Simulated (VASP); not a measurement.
# GaN: single point with PBEsol

GaN, a slab with vacuum:

```
Ga N
1.0
     3.18258    0.00000    0.00000
     0.00000    5.18543    0.00000
     0.00000    0.00000   24.18731
Ga N
8 8
Direct
  0.00000 0.00081 0.31008
  0.50000 0.50081 0.34806
  0.50000 0.00081 0.42403
  0.00000 0.50081 0.46202
  0.00000 0.00081 0.53798
  0.50000 0.50081 0.57597
  0.50000 0.00081 0.65194
  0.00000 0.50081 0.68992
  0.00000 0.62419 0.31008
  0.50000 0.12419 0.34806
  0.50000 0.62419 0.42403
  0.00000 0.12419 0.46202
  0.00000 0.62419 0.53798
  0.50000 0.12419 0.57597
  0.50000 0.62419 0.65194
  0.00000 0.12419 0.68992
```

| Item | Value |
| --- | --- |
| Program | VASP 6.6.1 |
| Task | single point |
| Functional | PBEsol |
| Potentials or basis | VASP PAW PBE potentials, release 64 (Ga_d, N) |
| Cutoff | 520 eV |
| k mesh | 8 × 5 × 1 |
| Occupations | gaussian, width 0.05 eV |
| Spin | no spin polarisation |
| Dipole correction | yes |
| Further INCAR settings | LREAL = Auto; ALGO = Normal; EDIFF = 1e-06; NBANDS = 86 |

```yaml
Largest_force: 2.618 eV/Å
Band_gap_on_the_k_mesh: 0.49 eV
```

Forces on the atoms (eV/Å):
```
Ga   0.000 -2.096  1.570
Ga   0.000  1.173 -1.501
Ga   0.000 -0.479  0.271
Ga   0.000  0.137 -0.203
Ga   0.000  0.137  0.203
Ga   0.000 -0.479 -0.271
Ga   0.000  1.173  1.501
Ga   0.000 -2.096 -1.570
N    0.000  0.742  0.432
N    0.000  0.523 -1.083
N    0.000 -0.028  0.629
N    0.000  0.029 -0.317
N    0.000  0.029  0.317
N    0.000 -0.028 -0.629
N    0.000  0.523  1.083
N    0.000  0.742 -0.432
```

Levels at points of the mesh, in eV from the valence-band top:
| k point | band 68 | band 69 | band 70 | band 71 | band 72 | band 73 | band 74 | band 75 | band 76 | band 77 |
| --- | --- | --- | --- | --- | --- | --- | --- | --- | --- | --- |
| (0.00, 0.00, 0.00) | -0.78 | -0.34 | -0.24 | -0.06 | 0.00 | 0.49 | 1.16 | 2.92 | 4.12 | 4.28 |
| (0.50, 0.00, 0.00) | -2.13 | -2.10 | -1.61 | -0.54 | -0.49 | 1.86 | 1.93 | 4.70 | 5.01 | 5.28 |

Run time: 58 min on 1 thread of AMD EPYC 7R13, with other jobs on the host, peak memory 0.57 GiB.

Caveat: semilocal functionals underestimate gaps, and a narrow one can read as zero; the PAW data sets were made with another functional, which shifts forces and pressure a little.
